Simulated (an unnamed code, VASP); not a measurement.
Sc2GaP3: VASP beside the unnamed code

```
Sc Ga P
1.0
     4.46814    0.00000    0.00000
    -2.23407    3.86953    0.00000
     0.00000    0.00000    7.08559
Sc Ga P
2 1 3
Cartesian
  0.0000 0.0000 5.0155
  0.0000 0.0000 2.0701
  0.0000 0.0000 0.0000
  2.2341 0.0000 3.5428
  -1.1170 1.9348 3.5428
  1.1170 1.9348 3.5428
```

Alike in both runs: task relaxation of cell and atoms; functional PBE; k mesh 6 × 6 × 4; occupations gaussian, width 0.1 eV; no spin polarisation.

```csv
,VASP,unnamed code
version,VASP 6.6.1,unnamed code
potentials or method,"VASP PAW PBE potentials, release 64 (Sc_sv, Ga_d, P)","scalar-relativistic, plane waves, PAW"
plane-wave cutoff (eV),600,420
valence electrons in the cell,50,50
```

VASP gave:

- gap on the k mesh at the Fermi level, each at its own relaxed structure (eV): none
- relaxed volume (Å³/atom): 28.62
- relaxed length of the cell vector where the two differ most in proportion (Å): 8.623

Q: Estimate the unnamed code's values.

A: gap on the k mesh at the Fermi level, each at its own relaxed structure (eV): none; relaxed volume (Å³/atom): 28.62; relaxed length of the cell vector where the two differ most in proportion (Å): 8.598.

A gap of «none» marks a metal or a gap that the smearing closes.

Noted on VASP's run: the volume moved by over 15 %.

Cost of the runs:

|  | VASP | unnamed code |
| --- | --- | --- |
| wall time | not given | 57 s |
| run on | 1 core | 1 thread |
| processor | Intel Xeon 8259CL | Arm Neoverse V2 |
| launch command | `mpirun -np 1 vasp_std > vasp.out` | `dft run input.yaml --threads 1 --pin off --max-ram 2560MiB --backend cpu --events-out ev --progress --plain --runs-dir out` |

Each time is that of a single run on a host shared with other jobs, which can slow it. The unnamed code's time covers its whole relaxation, of 10 steps. The unnamed code was a development build.
